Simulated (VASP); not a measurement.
Here is a VASP 6.6.1 calculation.

The input INCAR:

```
SYSTEM = Si8CO16
PREC     = Accurate       ! precision mode
ENCUT    = 520            ! plane-wave cutoff, eV
EDIFF    = 1E-6           ! SCF threshold, eV
ISMEAR   = -1             ! smearing method
SIGMA    = 0.05           ! smearing width, eV
LREAL    = Auto         
LASPH    = .TRUE.         ! aspherical terms in the spheres
NELM     = 150            ! most SCF steps
ALGO     = Normal         ! electronic algorithm
ISIF     = 2              ! what is computed and relaxed
LWAVE    = .FALSE.        ! write WAVECAR
LCHARG   = .TRUE.         ! write CHGCAR
ISPIN    = 2              ! spin polarisation
MAGMOM   = 0 0 0 0 0 0 0 0 0 0 0 0 0 0 0 0 0 0 0 0 0 0 0 0 1 ! initial moments
LORBIT   = 11             ! projections on sites
GGA      = PE             ! functional
LELF     = .TRUE.         ! ELF
LVHAR    = .TRUE.       
NBANDS   = 88             ! bands
```

Contents of KPOINTS:

```
Automatic mesh
0
G
  1 1 1
  0 0 0
```

POSCAR

```
Si8CO16
1.0
   -4.9501000000     -4.9501000000      0.0000000000
    4.9501000000     -4.9501000000      0.0000000000
    0.0000000000      0.0000000000      6.8760000000
Si O C
8 16 1
Direct
    0.1859620683      0.4922867653     -0.0087950533
   -0.0147742989      0.2005799278      0.2582880153
    0.7992912532      0.5080691953      0.4988430186
    0.0026615570      0.8087932224      0.7451344468
    0.7042052642      0.0018496037     -0.0022524418
    0.5041876726      0.6907574140      0.2278979046
    0.3217281554     -0.0081026554      0.5016667998
    0.5011698116      0.3041107257      0.7479300642
    0.3265248457      0.5544109547      0.1673297245
    0.9404979495      0.3265078073      0.4506058573
    0.6672937023      0.4539293763      0.6855719331
    0.0415168965      0.6557270200      0.9157077870
    0.9257637498      0.6961231275      0.5519908761
    0.6726353946      0.5475449086      0.3057921304
    0.0442819225      0.3287396711      0.0746678609
    0.3087338877      0.4196121083      0.8052571217
    0.8091005132      0.0629242487      0.2011098061
    0.4519287964      0.8225982442      0.4168977425
    0.1944410147      0.9265578564      0.6839916781
    0.5689540379      0.1789407690      0.9332901269
    0.4540181259      0.1715269567      0.5582860051
    0.1707934252      0.0576380478      0.3210627669
    0.5920446084      0.8037279309      0.0417169064
    0.8458109931      0.9644272234      0.8147536804
    0.2263410533      0.9681537504      0.1077150425
```

Potentials or basis: VASP PAW PBE potentials, release 64 (Si, O, C).

Run with:

```bash
$ cat potpaw_PBE.64/Si/POTCAR potpaw_PBE.64/O/POTCAR potpaw_PBE.64/C/POTCAR > POTCAR
$ mpirun -np 1 vasp_gam > vasp.out
```

Problem. What does it give for the site moments?

Solution. Si +0.00, -0.00, +0.01 (each value once); O +0.01, +0.00, -0.00, +0.02, +0.03 (each value once); C +0.90 μB.

Problem. Estimate the net moment.

Solution. 2.00 μB per cell.

Problem. What does it give for the largest force?

Solution. 0.072 eV/Å.

Forces on the atoms (eV/Å):
```
Si   0.046  0.055 -0.005
Si  -0.018  0.010  0.036
Si  -0.010 -0.014 -0.002
Si   0.015 -0.014 -0.017
Si   0.022 -0.013 -0.008
Si  -0.014  0.023 -0.007
Si   0.064  0.002 -0.019
Si   0.005 -0.033  0.011
O   -0.012 -0.028  0.004
O    0.010 -0.020 -0.003
O   -0.013  0.003 -0.009
O   -0.005 -0.024  0.003
O   -0.004  0.004  0.020
O    0.004  0.001  0.007
O   -0.019 -0.019 -0.014
O    0.009  0.007 -0.002
O    0.002  0.013 -0.013
O   -0.028  0.023 -0.024
O   -0.002  0.017  0.006
O    0.003  0.018 -0.009
O    0.008 -0.012  0.002
O   -0.032 -0.016  0.039
O    0.005  0.016  0.013
O   -0.002 -0.004  0.008
C   -0.033  0.003 -0.019
```

Caveat: the k points lie up to 0.91 Å⁻¹ apart, too coarse for converged energies, forces and pressures.

Run time: the PBE single point behind this (25 atoms in its input) needed 2.2 min on one MPI rank of Intel Xeon Platinum 8259CL (Skylake/Cascade Lake). The host was shared with other jobs.
